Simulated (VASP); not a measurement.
Wanted: the native input for a VASP 6.6.1 run.

| Item | Value |
| --- | --- |
| Task | single point |
| Functional | PBE |
| Potentials or basis | VASP PAW PBE potentials, release 64 (Bi_d) |
| Cutoff | 520 eV |
| k mesh | 6 × 6 × 1 |
| Occupations | gaussian, width 0.01 eV |
| Spin | no spin polarisation |
| Dipole correction | yes |
| Further INCAR settings | ALGO = Normal; EDIFF = 1e-06; NBANDS = 22 |

The structure of Bi lies in POSCAR:

```
Bi
1.0
    4.3148968867      0.0000000000      0.0000000000
   -2.1574484433      3.7368103186      0.0000000000
    0.0000000000      0.0000000000     27.0530695984
Bi
2
Direct
    0.3333333333      0.6666666667      0.3127438498
    0.6666666667      0.3333333333      0.3757744986
```

These files were run (other wordings do the same):

INCAR

```
PREC = Accurate
ENCUT = 520
EDIFF = 1E-6
ISMEAR = 0
SIGMA = 0.01
LREAL = False
LASPH = True
NELM = 100
ALGO = Normal
ISIF = 2
LWAVE = False
LCHARG = False
LDIPOL = True
IDIPOL = 3
DIPOL = 0.5 0.5 0.344
GGA = PE
NBANDS = 22
```

KPOINTS

```
regular mesh
0
Gamma
  6 6 1
```

Potentials or basis: VASP PAW PBE potentials, release 64 (Bi_d).

Command:

```sh
$ cat potpaw_PBE.64/Bi_d/POTCAR > POTCAR
$ mpirun -np 1 vasp_std > vasp.out
```

It gave:

```yaml
Largest_force: 0.239 eV/Å
Band_gap_on_the_k_mesh: 0.58 eV, direct
```

Caveat: spin-orbit coupling is left out, which moves the levels of the heavy elements.

It took 52 s on 1 thread of Intel(R) Xeon(R) 6975P-C (Granite Rapids) (shared host), peak memory 0.47 GiB.
